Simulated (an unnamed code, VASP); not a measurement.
# One calculation of Ti, two programs

```
Ti
1.0
     3.07210    0.00000    0.00000
    -1.53605    2.66052    0.00000
     0.00000    0.00000    4.82400
Ti
2
Direct
  0.33333 0.66667 0.25000
  0.66667 0.33333 0.75000
```

Alike in both runs: task single point; functional r2SCAN; k mesh 18 × 18 × 10; no spin polarisation.

|  | VASP | unnamed code |
| --- | --- | --- |
| version | VASP 6.6.1 | unnamed code |
| potentials or method | VASP PAW PBE potentials, release 64 (Ti_sv) | scalar-relativistic, plane waves, PAW |
| plane-wave cutoff (eV) | 520 | 520 |
| occupations | methfessel-paxton of order 1, width 0.05 eV | cold, width 0.05 eV |
| valence electrons in the cell | 24 | 24 |

|  | VASP | unnamed code | unnamed code less VASP |
| --- | --- | --- | --- |
| gap on the k mesh at the Fermi level (eV) | none | none | - |
| pressure (GPa) | -11.9 | -12.2 | -0.27 |
| traceless stress, the component that is largest in VASP (GPa) | 0.50 | 0.52 | +0.016 |

VASP's potentials were made for PBE, not for r2SCAN. A gap of «none» marks a metal or a gap that the smearing closes.

How long it took:

|  | VASP | unnamed code |
| --- | --- | --- |
| wall time | not given | 12 s |
| run on | 1 core | 1 thread |
| processor | Intel Xeon 6975P-C (Granite Rapids) | Arm Neoverse V2 |
| launch command | `mpirun -np 1 vasp_std > vasp.out` | `dft run input.yaml --threads 1 --pin off --max-ram 2048MiB --backend cpu --events-out ev --progress --plain --runs-dir out` |

Each run was timed once on a shared host, so it is rough. A time includes anything else that the run computed. The unnamed code was a development build. These times show the scale of the cost.
